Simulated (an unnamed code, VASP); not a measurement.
Two plane-wave programs on BaTiO3

The input INCAR:

```
SYSTEM = BaTiO3
ALGO = Normal ; EDIFF = 1E-6
ENCUT = 1340 ; GGA = PE
GGA_COMPAT = .FALSE. ; ISIF = 2
ISMEAR = 0 ; LASPH = .TRUE.
LCHARG = .FALSE. ; LREAL = .FALSE.
LWAVE = .FALSE. ; NBANDS = 28
NELM = 120 ; PREC = Accurate
SIGMA = 0.01
```

KPOINTS

```
k-points
0
G
  6 6 6
  0 0 0
```

POSCAR

```
BaTiO3
1.0
    4.0391089395      0.0000000000      0.0000000000
    0.0000000000      4.0391089395      0.0000000000
    0.0000000000      0.0000000000      4.0391089395
Ba Ti O
1 1 3
Direct
    0.5000000000      0.5000000000      0.5000000000
    0.0000000000      0.0000000000      0.0000000000
    0.5000000000      0.0000000000      0.0000000000
    0.0000000000      0.5000000000      0.0000000000
    0.0000000000      0.0000000000      0.5000000000
```

Input for the unnamed code:

```yaml
crystal:
  lattice:
    - [4.039108939461864, 0.0, 0.0]
    - [0.0, 4.039108939461864, 0.0]
    - [0.0, 0.0, 4.039108939461864]
  atoms:
    - { symbol: Ba, position: [0.5, 0.5, 0.5] }
    - { symbol: Ti, position: [0.0, 0.0, 0.0] }
    - { symbol: O, position: [0.5, 0.0, 0.0] }
    - { symbol: O, position: [0.0, 0.5, 0.0] }
    - { symbol: O, position: [0.0, 0.0, 0.5] }
basis:
  ecutwfc: 550.0
kpoints:
  mp_grid:
    grid: [6, 6, 6]
hamiltonian:
  xc: pbe
  pseudopotentials:
    kind: paw
scf:
  occupations:
    method: fixed
output:
  stress: true
```

Alike in both runs: task single point; functional PBE; k mesh 6 × 6 × 6; no spin polarisation.

|  | VASP | unnamed code |
| --- | --- | --- |
| version | VASP 6.6.1 | unnamed code |
| potentials or method | VASP PAW PBE potentials, release 64 (Ba_sv, Ti_sv, O_h), cutoff 1340 eV | plane waves, PAW |
| occupations | gaussian, width 0.01 eV | fixed |
| valence electrons in the cell | 40 | 40 |

|  | VASP | unnamed code | unnamed code less VASP |
| --- | --- | --- | --- |
| pressure (GPa) | -0.8 | -2.3 | -1.49 |

Neither program's run includes spin-orbit coupling.
